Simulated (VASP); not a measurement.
# TlBr in VASP: notebook

Runs on TlBr. Level: LDA. Tasks: single point, relaxation of cell and atoms.

Program: VASP 6.6.1. These are calculated values, not measurements. Logs are shortened: lines on timing, memory, paths and dates and some standing lists are left out, and cuts for length are marked.

## Step 1: The cell of the first run

The typed cell holds 2 atoms: a = 3.841 Å, b = 3.841 Å, c = 3.841 Å, α = 90.00°, β = 90.00°, γ = 90.00°.

## Step 2: Single point, LDA

File INCAR:

```
PREC     = Accurate       # precision mode
ENCUT    = 500            # plane-wave cutoff, eV
EDIFF    = 1E-6           # SCF threshold, eV
ISMEAR   = -1             # smearing method
SIGMA    = 0.02           # smearing width, eV
LREAL    = F              # projectors in reciprocal space
LASPH    = T              # aspherical terms in the spheres
NELM     = 120            # most SCF steps
ALGO     = Normal         # electronic algorithm
ISIF     = 2              # what is computed and relaxed
LWAVE    = F              # write WAVECAR
LCHARG   = F              # write CHGCAR
ISYM     = 0            
NBANDS   = 17             # bands
GGA_COMPAT= F
```

File KPOINTS:

```
regular mesh
0
Gamma
  6 6 6
```

File POSCAR:

```
TlBr
1.0
    3.8408359926      0.0000030542      0.0000010782
    0.0000030542      3.8408741334      0.0000205142
    0.0000010782      0.0000205142      3.8408403353
Tl Br
1 1
Direct
    0.0003401728     -0.0001779414      0.0002529629
    0.5003464113      0.4999547298      0.5002981767
```

Potentials or basis: VASP PAW LDA potentials, release 64 (Tl_d, Br).

The run is started by

```console
cat potpaw_LDA.64/Tl_d/POTCAR potpaw_LDA.64/Br/POTCAR > POTCAR
mpirun -np 1 vasp_std > vasp.out
```

OUTCAR:

```text
PREC = Accurate
   ENCUT = 500
   EDIFF = 1E-6
   ISMEAR = -1
   LREAL = F
   LASPH = T
   NELM = 120
   ISIF = 2
   ISYM = 0

 ion  position               nearest neighbor table
   1  0.000  1.000  0.000-   2 3.33   2 3.33   2 3.33   2 3.33   2 3.33   2 3.33   2 3.33   2 3.33

   2  0.500  0.500  0.500-   1 3.33   1 3.33   1 3.33   1 3.33   1 3.33   1 3.33   1 3.33   1 3.33

IMPORTANT INFORMATION: All symmetrisations will be switched off!
NOSYMM: (Re-)initialisation of all symmetry stuff for point group C_1.

----------------------------------------------------------------------------------------

                                     Primitive cell

  volume of cell :      56.6607

  direct lattice vectors                    reciprocal lattice vectors
     3.840835993  0.000003054  0.000001078     0.260359985 -0.000000207 -0.000000073
     0.000003054  3.840874133  0.000020514    -0.000000207  0.260357399 -0.000001391
     0.000001078  0.000020514  3.840840335    -0.000000073 -0.000001391  0.260359690

  length of vectors
     3.840835993  3.840874133  3.840840335     0.260359985  0.260357399  0.260359690

  position of ions in fractional coordinates (direct lattice)
     0.000340173  0.999822059  0.000252963
     0.500346411  0.499954730  0.500298177

  ion indices of the primitive-cell ions
   primitive index   ion index
                 1           1
                 2           2

----------------------------------------------------------------------------------------

 KPOINTS: regular mesh

Automatic generation of k-mesh.
 Grid dimensions read from file:
 generate k-points for:    6    6    6

 Generating k-lattice:

  Cartesian coordinates                     Fractional coordinates (reciprocal lattice)
     0.043393331 -0.000000035 -0.000000012     0.166666667 -0.000000000 -0.000000000
    -0.000000035  0.043392900 -0.000000232    -0.000000000  0.166666667  0.000000000
    -0.000000012 -0.000000232  0.043393282     0.000000000  0.000000000  0.166666667

  Length of vectors
     0.043393331  0.043392900  0.043393282

  Shift w.r.t. Gamma in fractional coordinates (k-lattice)
     0.000000000  0.000000000  0.000000000

 Subroutine IBZKPT returns following result:
 ===========================================

 Found    112 irreducible k-points:

 Following reciprocal coordinates:
            Coordinates               Weight
[... 34 lines left out ...]
   PREC   = accura    normal or accurate (medium, high low for compatibility)
   ISTART =      0    job   : 0-new  1-cont  2-samecut
   ICHARG =      2    charge: 1-file 2-atom 10-const
   ISPIN  =      1    spin polarized calculation?
   LNONCOLLINEAR =      F non collinear calculations
   LSORBIT =      F    spin-orbit coupling
   LASPH  =      T    aspherical Exc in radial PAW
   ENCUT  =  500.0 eV  36.75 Ry    6.06 a.u.   7.00  7.00  7.00*2*pi/ulx,y,z
   NELM   =    120;   NELMIN=  2; NELMDL= -5     # of ELM steps
   EDIFF  = 0.1E-05   stopping-criterion for ELM
   LREAL  =      F    real-space projection
   EDIFFG = 0.1E-04   stopping-criterion for IOM
   NSW    =      0    number of steps for IOM
   IBRION =     -1    ionic relax: 0-MD 1-quasi-New 2-CG
   NFREE  =      0    steps in history (QN), initial steepest desc. (CG)
   ISIF   =      2    stress and relaxation
   ISYM   =      0    0-nonsym 1-usesym 2-fastsym
   POTIM  = 0.5000    time-step for ionic-motion
   TEBEG  =    0.0;   TEEND  =   0.0 temperature during run
   PSTRESS=    0.0 pullay stress
   NELECT =      20.0000    total number of electrons
   NUPDOWN=      -1.0000    fix difference up-down
   EMIN   =  10.00;   EMAX   =-10.00  energy-range for DOS
   EFERMI =   0.00;   METHOD = LEGACY
   ISMEAR =    -1;   SIGMA  =   0.02  broadening in eV -4-tet -1-fermi 0-gaus
   EFERMI_NEDOS =   21; number of points for ismear=-14 and -15
   IALGO  =     38    algorithm
   IMIX   =      4    mixing-type and parameters
     AMIX     =   0.40;   BMIX     =  1.00
     AMIX_MAG =   1.60;   BMIX_MAG =  1.00
  volume/ion in A,a.u.               =      28.33       191.18
  Fermi-wavevector in a.u.,A,eV,Ry     =   1.156975  2.186367 18.212651  1.338592
  Thomas-Fermi vector in A             =   2.293591
   LORBIT       =      0    0 simple, 1 ext, 2 COOP (PROOUT), +10 PAW based schemes
   GGA     = CA    functional components
   LHFCALC =     F    Hartree Fock is set to
   AEXX    =    0.0000 exact exchange contribution
   IVDW    =     0    specifies the selected vdW correction
   LEPSILON=     F    determine dielectric tensor
   LRPA    =     F    only Hartree local field effects (RPA)
 non-spin polarized calculation
  energy-cutoff  :      500.00
  volume of cell :       56.66
 maximum number of plane-waves:      1472
   NGX = 15   NGY = 15   NGZ = 15

 number of electron      19.9999993 magnetization

 Free energy of the ion-electron system (eV)
  ---------------------------------------------------
  ext. energy  EPLUGINS =         0.00000000
  ---------------------------------------------------
  free energy    TOTEN  =        -6.55550171 eV

  energy without entropy =       -6.55550171  energy(sigma->0) =       -6.55550171

 E-fermi :   3.9197     XC(G=0):  -9.8761

 val. band max:        3.4767372268   @ k =   0.0000   0.5000   0.0000
 cond. band min:       4.8213387676   @ k =   0.5000   0.0000   0.0000
 fundamental gap:      1.3446015408
 Fermi energy:         3.9197148439

 k-point     1 :       0.0000    0.0000    0.0000
  band No.  band energies     occupation
      1     -10.9792      2.00000
      2      -6.9033      2.00000
      3      -6.9033      2.00000
      4      -6.6587      2.00000
      5      -6.6587      2.00000
      6      -6.6587      2.00000
[... 457 lines left out ...]
      4      -6.7234      2.00000
      5      -6.7205      2.00000
      6      -6.6719      2.00000
[... 9 lines left out ...]
     16      15.0906      0.00000
     17      15.2287      0.00000

 [... further k-points ...]
[... 5 lines left out ...]
  --------------------------------------------------------------------------------------
  -------------------------------------------------------------------------------------
  Total        0.0141488      0.0140749      0.0141495      0.0000021     -0.0000483     -0.0000064
  in kB        0.4000825      0.3979919      0.4000995      0.0000598     -0.0013666     -0.0001801
  external PRESSURE =       0.3993913 kB  Pullay stress =       0.0000000 kB

 VOLUME and BASIS-vectors are now :
 -----------------------------------------------------------------------------
  energy-cutoff  :      500.00
  volume of cell :       56.66
      direct lattice vectors                 reciprocal lattice vectors
     3.840835993  0.000003054  0.000001078     0.260359985 -0.000000207 -0.000000073
     0.000003054  3.840874133  0.000020514    -0.000000207  0.260357399 -0.000001391
     0.000001078  0.000020514  3.840840335    -0.000000073 -0.000001391  0.260359690

 POSITION                                       TOTAL-FORCE (eV/Angst)
 -----------------------------------------------------------------------------------
      0.00131      3.84019      0.00099         0.000051      0.000222      0.000111
      1.92175      1.92027      1.92158        -0.000051     -0.000222     -0.000111
 -----------------------------------------------------------------------------------
    total drift:                                0.000032     -0.000029      0.000019

  FREE ENERGIE OF THE ION-ELECTRON SYSTEM (eV)
  ---------------------------------------------------
  free  energy   TOTEN  =        -6.5555017062 eV

  energy  without entropy=       -6.5555017062  energy(sigma->0) =       -6.55550171
```

stdout:

```text
POSCAR found type information on POSCAR TlBr
 POSCAR found :  2 types and       2 ions
 scaLAPACK will be used
 LDA part: xc-table for (Slater(with rela. corr.)+CA(PZ))
 , standard interpolation
 POSCAR, INCAR and KPOINTS ok, starting setup
 FFT: planning ... GRIDC
 FFT: planning ... GRID_SOFT
 FFT: planning ... GRID
 WAVECAR not read
 entering main loop
```

It took 23 s on 1 thread of Intel Xeon 6975P-C (Granite Rapids), shared host; peak memory 0.21 GiB.

What came out:

| Item | Value |
| --- | --- |
| Free energy | -6.5555 eV |
| Pressure | 0.0 GPa |
| Band gap on the k mesh | 1.34 eV, direct |

Levels at points of the mesh, in eV from the valence-band top:
```csv
k point,band 6,band 7,band 8,band 9,band 10,band 11,band 12,band 13,band 14,band 15
"(0.00, 0.00, 0.00)",-10.14,-5.07,-1.83,-1.83,-1.83,6.52,6.52,7.43,7.43,7.43
"(0.50, 0.00, 0.00)",-10.13,-6.37,-1.17,-1.17,0.00,1.34,5.52,5.52,7.41,10.29
"(0.00, 0.50, 0.00)",-10.13,-6.37,-1.17,-1.17,0.00,1.34,5.52,5.52,7.41,10.29
"(0.00, 0.00, 0.50)",-10.13,-6.37,-1.17,-1.17,0.00,1.34,5.52,5.52,7.41,10.29
"(0.50, 0.50, 0.00)",-10.05,-4.12,-3.79,-3.79,-1.10,4.80,4.80,7.42,7.52,10.36
"(0.00, 0.50, 0.50)",-10.05,-4.12,-3.79,-3.79,-1.10,4.80,4.80,7.42,7.52,10.36
"(0.50, 0.00, 0.50)",-10.05,-4.12,-3.79,-3.79,-1.10,4.80,4.80,7.42,7.52,10.36
"(0.50, 0.50, 0.50)",-10.05,-2.84,-2.50,-2.50,-2.50,1.46,1.46,1.46,13.25,13.25
```

Caveat: spin-orbit coupling is left out, which moves the levels of the heavy elements. A k mesh can miss the band edges.

## Step 3: Relaxation of cell and atoms, LDA

This run uses another cell than the first one, of 32.78 Å³/atom, 1.157 times its volume.

File INCAR:

```
ALGO     = Normal         # electronic algorithm
EDIFF    = 1E-7           # SCF threshold, eV
EDIFFG   = -0.005         # ionic threshold
ENCUT    = 500            # plane-wave cutoff, eV
GGA      = CA             # functional
GGA_COMPAT= F            
IBRION   = 2              # ionic algorithm
ISIF     = 3              # what is computed and relaxed
ISMEAR   = -1             # smearing method
ISYM     = 0            
LASPH    = T              # aspherical terms in the spheres
LCHARG   = F              # write CHGCAR
LREAL    = F              # projectors in reciprocal space
LWAVE    = F              # write WAVECAR
NELM     = 120            # most SCF steps
NELMIN   = 4            
NSW      = 100            # ionic steps
PREC     = Accurate       # precision mode
SIGMA    = 0.02           # smearing width, eV
```

File KPOINTS:

```
k-points
0
Gamma
  6 6 6
```

File POSCAR:

```
TlBr
1.0
    4.0323744272      0.0000000000      0.0000000000
    0.0000000000      4.0323744272      0.0000000000
    0.0000000000      0.0000000000      4.0323744272
Tl Br
1 1
Direct
    0.0000000000      0.0000000000      0.0000000000
    0.5000000000      0.5000000000      0.5000000000
```

Potentials or basis: VASP PAW LDA potentials, release 64 (Tl_d, Br).

The run is started by

```console
cat potpaw_LDA.64/Tl_d/POTCAR potpaw_LDA.64/Br/POTCAR > POTCAR
mpirun -np 1 vasp_std > vasp.out
```

Run time: 75 s. Hardware: 1 thread of Intel Xeon 6975P-C (Granite Rapids), shared host; peak memory 0.24 GiB.

It converged, with:

* Free energy: -6.5578 eV
* Relaxed volume: 28.36 Å³/atom
* Relaxed cell: a = 3.842 Å, b = 3.842 Å, c = 3.842 Å, α = 90.00°, β = 90.00°, γ = 90.00°
* Space group after relaxing (to 0.05 Å): Pm-3m (No. 221)
* Energy gained by relaxing: 53.9 meV/atom
* Ionic steps: 4
* Pressure after relaxing: 0.0 GPa
* Band gap on the k mesh: 1.35 eV, direct

The path:
```csv
step,energy change (eV),largest force (eV/Å),pressure (GPa),volume (Å³)
1,0.0000,0.0000,-3.36,65.57
2,-0.0969,0.0000,-1.32,59.25
3,-0.1077,0.0000,-0.10,56.89
4,-0.1078,0.0000,0.01,56.72
```

Final structure:
```xyz
2
Lattice="3.8421 0.0000 0.0000 0.0000 3.8421 0.0000 0.0000 0.0000 3.8421" Properties=species:S:1:pos:R:3 pbc="T T T"
Tl    3.8421    3.8421    0.0000
Br    1.9211    1.9211    1.9211
```

Levels at points of the mesh, in eV from the valence-band top:
```tsv
k point	band 6	band 7	band 8	band 9	band 10	band 11	band 12	band 13	band 14
(0.00, 0.00, 0.00)	-10.13	-5.06	-1.82	-1.82	-1.82	6.52	6.52	7.43	7.43
(0.50, 0.00, 0.00)	-10.12	-6.36	-1.17	-1.17	0.00	1.35	5.53	5.53	7.41
(0.00, 0.50, 0.00)	-10.12	-6.36	-1.17	-1.17	0.00	1.35	5.53	5.53	7.41
(0.00, 0.00, 0.50)	-10.12	-6.36	-1.17	-1.17	0.00	1.35	5.53	5.53	7.41
(0.50, 0.50, 0.00)	-10.05	-4.12	-3.79	-3.79	-1.09	4.80	4.80	7.43	7.52
(0.00, 0.50, 0.50)	-10.05	-4.12	-3.79	-3.79	-1.09	4.80	4.80	7.43	7.52
(0.50, 0.00, 0.50)	-10.05	-4.12	-3.79	-3.79	-1.09	4.80	4.80	7.43	7.52
(0.50, 0.50, 0.50)	-10.04	-2.84	-2.49	-2.49	-2.49	1.46	1.46	1.46	13.24
```

Caveat: spin-orbit coupling is left out, which moves the levels of the heavy elements; the volume moved by -13 % from the deposited cell, more than functionals usually miss. A k mesh can miss the band edges.
